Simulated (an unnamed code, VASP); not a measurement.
**PbS2 in VASP and in the unnamed code**

```xyz
6
Lattice="6.4483 0.0000 0.0000 0.0000 6.4483 0.0000 0.0000 0.0000 3.9679" Properties=species:S:1:pos:R:3 pbc="T T T"
Pb    0.0000    0.0000    0.0000
Pb    3.2241    3.2241    1.9840
S     1.9782    1.9782    0.0000
S     1.2459    5.2023    1.9840
S     5.2023    1.2459    1.9840
S     4.4701    4.4701    0.0000
```

Alike in both runs: task single point; functional r2SCAN; k mesh 4 × 4 × 6; occupations fermi-dirac, width 0.02 eV; no spin polarisation.

```csv
,VASP,unnamed code
version,VASP 6.6.1,unnamed code
potentials or method,"VASP PAW PBE potentials, release 64 (Pb_d, S)","plane waves, PAW"
plane-wave cutoff (eV),520,500
valence electrons in the cell,52,52
```

```tsv
	VASP	unnamed code	unnamed code less VASP
pressure (GPa)	-1.5	-1.5	0.00
traceless stress, the component that is largest in VASP (GPa)	-0.29	-0.27	+0.019
rms of the force components (eV/Å)	0.042	0.040	-0.0017
```

VASP's potentials were made for PBE, not for r2SCAN. Atom by atom the forces differ by 0.002 eV/Å (rms over components).

Spin-orbit coupling is off throughout.

How long it took:

|  | VASP | unnamed code |
| --- | --- | --- |
| wall time | not given | 7.2 s |
| run on | 1 core | 2 threads |
| processor | Intel Xeon 8259CL | Arm Neoverse V2 |
| launch command | `mpirun -np 1 vasp_std > vasp.out` | `dft run input.yaml --threads 2 --pin off --max-ram 3686MiB --backend cpu --events-out ev --progress --plain --runs-dir out` |

Each run was timed once on a shared host, so it is rough. A run may also have computed things that aren't shown. The unnamed code was a development build. These times show the scale of the cost.
